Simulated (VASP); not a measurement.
The system is Os3Br.

```
Os Br
1.0
     4.08193    0.00000    0.00000
     0.00000    4.08193    0.00000
     0.00000    0.00000    4.08193
Os Br
3 1
Direct
  0.00000 0.50000 0.50000
  0.50000 0.00000 0.50000
  0.50000 0.50000 0.00000
  0.00000 0.00000 0.00000
```

- Program: VASP 6.6.1
- Task: relaxation of cell and atoms
- Functional: PBE
- Potentials or basis: VASP PAW PBE potentials, release 64 (Os, Br)
- Cutoff: 600 eV
- k mesh: 4 × 4 × 4
- Occupations: gaussian, width 0.1 eV
- Spin: no spin polarisation

At the start: pressure -18.2 GPa; volume 17.00 Å³/atom.

Question: Where does the relaxation end?

Answer: Over 5 steps the energy falls by 97.4 meV/atom and the volume is 15.45 Å³/atom (-9.1 %); space group Pm-3m (No. 221, to 0.1 Å) before and after.

The path:
```tsv
step	energy change (eV)	largest force (eV/Å)	pressure (GPa)	volume (Å³)
1	0.0000	0.0000	-18.24	68.01
2	1.8726	0.0000	79.18	50.68
3	-0.3876	0.0000	-1.52	62.21
4	-0.3894	0.0000	-0.43	61.92
5	-0.3896	0.0000	0.04	61.81
```

Final structure:
```yaml
crystal:
  lattice:
    - [3.95376, 0.00000, 0.00000]
    - [0.00000, 3.95376, 0.00000]
    - [0.00000, 0.00000, 3.95376]
  atoms:
    - { symbol: Os, position: [0.00000, 0.50000, 0.50000] }
    - { symbol: Os, position: [0.50000, 0.00000, 0.50000] }
    - { symbol: Os, position: [0.50000, 0.50000, 0.00000] }
    - { symbol: Br, position: [0.00000, 0.00000, 0.00000] }
```

Caveat: the k points lie up to 0.40 Å⁻¹ apart in the final cell, too coarse for converged energies and pressures of a metal.

The PBE cell relaxation behind this (4 atoms in its input) took 47 s (wall time) on one MPI rank of Intel Xeon 6975P-C (Granite Rapids). Command: `mpirun -np 1 vasp_std > vasp.out`. The host was shared, so the time is rough.
